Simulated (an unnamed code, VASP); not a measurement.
Two plane-wave programs on BiS2

```
CELL_PARAMETERS angstrom
6.15960 0.00000 0.00000
0.00000 6.15960 0.00000
0.00000 0.00000 4.38698
ATOMIC_POSITIONS crystal
Bi 0.00000 0.00000 0.00000
Bi 0.50000 0.50000 0.50000
S 0.31578 0.31578 0.00000
S 0.68422 0.68422 0.00000
S 0.18422 0.81578 0.50000
S 0.81578 0.18422 0.50000
```

Alike in both runs: functional PBE; k mesh 4 × 4 × 2; occupations gaussian, width 0.1 eV; no spin polarisation.

The unnamed code relaxed the structure, and its values are those at the end. VASP's run is a single point on that final structure, the one shown.

```csv
,VASP,unnamed code
version,VASP 6.6.1,unnamed code
potentials or method,"VASP PAW PBE potentials, release 64 (Bi_d, S), cutoff 500 eV","scalar-relativistic, plane waves, PAW"
valence electrons in the cell,54,54
```

The unnamed code gave:

* gap on the k mesh at the Fermi level (eV): none
* pressure (GPa): 0.1

Q: What did VASP give for the same quantities?

A: gap on the k mesh at the Fermi level (eV): none; pressure (GPa): 0.0.

A gap of «none» marks a metal or a gap that the smearing closes.

The k mesh is coarse, so the values compare programs but aren't converged. Neither program's run includes spin-orbit coupling.

Cost of the runs:

|  | unnamed code | VASP |
| --- | --- | --- |
| wall time | 122 s | not given |
| run on | 1 thread | 1 core |
| processor | Intel Xeon at 2.7 GHz | Intel Xeon 6975P-C (Granite Rapids) |
| launch command | `dft run input.yaml --threads 1 --pin off --max-ram 2560MiB --backend cpu --events-out ev --progress --plain --runs-dir out` | `mpirun -np 1 vasp_std > vasp.out` |

Each run was timed once on a host shared with other jobs, which can slow it. The unnamed code's time covers its whole relaxation, of 23 steps. The unnamed code was a development build. These times show the scale of the cost.
